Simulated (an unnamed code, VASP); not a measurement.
**TaN in VASP and in the unnamed code**

INCAR

```
PREC     = Accurate       # precision mode
ENCUT    = 700            # plane-wave cutoff, eV
EDIFF    = 1E-6           # SCF threshold, eV
ISMEAR   = 0              # smearing method
SIGMA    = 0.15           # smearing width, eV
LREAL    = F              # projectors in reciprocal space
LASPH    = T              # aspherical terms in the spheres
NELM     = 120            # most SCF steps
ALGO     = Normal         # electronic algorithm
ISIF     = 2              # what is computed and relaxed
LWAVE    = F              # write WAVECAR
LCHARG   = T              # write CHGCAR
GGA      = PS             # functional
LELF     = T              # ELF
LVHAR    = T            
NBANDS   = 16             # bands
GGA_COMPAT= F
```

File KPOINTS:

```
Automatic mesh
0
Gamma
  24 24 18
```

File POSCAR:

```
TaN
1.0
    3.1648633299      0.0000000000      0.0000000000
   -1.5824316650      2.7408520432      0.0000000000
    0.0000000000      0.0000000000      2.4844940845
Ta N
1 1
Direct
    0.3333333333      0.6666666667      0.5000000000
    0.0000000000      0.0000000000      0.0000000000
```

Input for the unnamed code:

```yaml
crystal:
  lattice:
    - [3.1648633299, 0.0, 0.0]
    - [-1.582431665, 2.7408520432, 0.0]
    - [0.0, 0.0, 2.4844940845]
  atoms:
    - { symbol: Ta, position: [0.3333333333, 0.6666666667, 0.5] }
    - { symbol: "N", position: [0.0, 0.0, 0.0] }
basis:
  ecutwfc: 420
kpoints:
  mp_grid: { grid: [24, 24, 18] }
hamiltonian:
  xc: pbesol
scf:
  occupations: { method: gaussian, width: 0.15 }
output:
  forces: true
  stress: true
  eigenvalues: true
```

Alike in both runs: task single point; functional PBEsol; k mesh 24 × 24 × 18; occupations gaussian, width 0.15 eV; no spin polarisation.

|  | VASP | unnamed code |
| --- | --- | --- |
| version | VASP 6.6.1 | unnamed code |
| potentials or method | VASP PAW PBE potentials, release 64 (Ta_sv_GW, N) | scalar-relativistic, plane waves, PAW |
| plane-wave cutoff (eV) | 700 | 420 |
| valence electrons in the cell | 18 | 18 |

|  | VASP | unnamed code | unnamed code less VASP |
| --- | --- | --- | --- |
| gap on the k mesh at the Fermi level (eV) | none | none | - |
| pressure (GPa) | 14.2 | 14.2 | -0.03 |
| traceless stress, the component that is largest in VASP (GPa) | 103.57 | 103.79 | +0.217 |

VASP's potentials were made for PBE, not for PBEsol. A gap of «none» marks a metal or a gap that the smearing closes. With one functional, cell and mesh, what is left measures potentials, basis and numerics.

Neither program's run includes spin-orbit coupling.

Cost of the runs:

|  | VASP | unnamed code |
| --- | --- | --- |
| wall time | not given | 11 s |
| run on | 1 core | 1 thread |
| processor | Intel Xeon 6975P-C (Granite Rapids) | Arm Neoverse V2 |
| launch command | `mpirun -np 1 vasp_std > vasp.out` | `dft run input.yaml --threads 1 --pin off --max-ram 2560MiB --backend cpu --events-out ev --progress --plain --runs-dir out` |

Each time is that of a single run on a shared host, so it is rough. A time includes anything else that the run computed. The unnamed code was a development build.
